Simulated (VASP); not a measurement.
A run of VASP 6.6.1:

Contents of INCAR:

```
SYSTEM = WS2
ALGO = Normal
DIPOL = 0.5 0.5 0.500
EDIFF = 1E-6
EDIFFG = -0.04
ENCUT = 520
GGA = PE
IBRION = 2
IDIPOL = 3
ISIF = 2
ISMEAR = 0
IVDW = 12
LASPH = .TRUE.
LCHARG = .FALSE.
LDIPOL = .TRUE.
LREAL = .FALSE.
LWAVE = .FALSE.
NELM = 100
NSW = 60
PREC = Accurate
SIGMA = 0.05
```

Contents of KPOINTS:

```
k-points
0
G
  9 9 1
  0 0 0
```

The input POSCAR:

```
WS2
1.0
    3.1592852126     -0.0000000029      0.0000000000
   -1.5796426038      2.7360212534      0.0000000000
    0.0000000000      0.0000000000     20.1521408933
S W
2 1
Direct
    0.3333333333      0.6666666667      0.4217914139
    0.3333333333      0.6666666667      0.5782085861
    0.6666666667      0.3333333333      0.5000016540
```

Potentials or basis: VASP PAW PBE potentials, release 64 (S, W_sv).

The run is started by

```bash
$ cat potpaw_PBE.64/S/POTCAR potpaw_PBE.64/W_sv/POTCAR > POTCAR
$ mpirun -np 1 vasp_std > vasp.out
```

Hardware: 1 thread of Intel(R) Xeon(R) 6975P-C (Granite Rapids), with other jobs on the host.

Q: Estimate the wall time of this run.

A: It took 58 s on 1 thread of Intel(R) Xeon(R) 6975P-C (Granite Rapids), with other jobs on the host, peak memory 0.28 GiB. Counts: scf iterations 23, k points 12, ion steps 1.
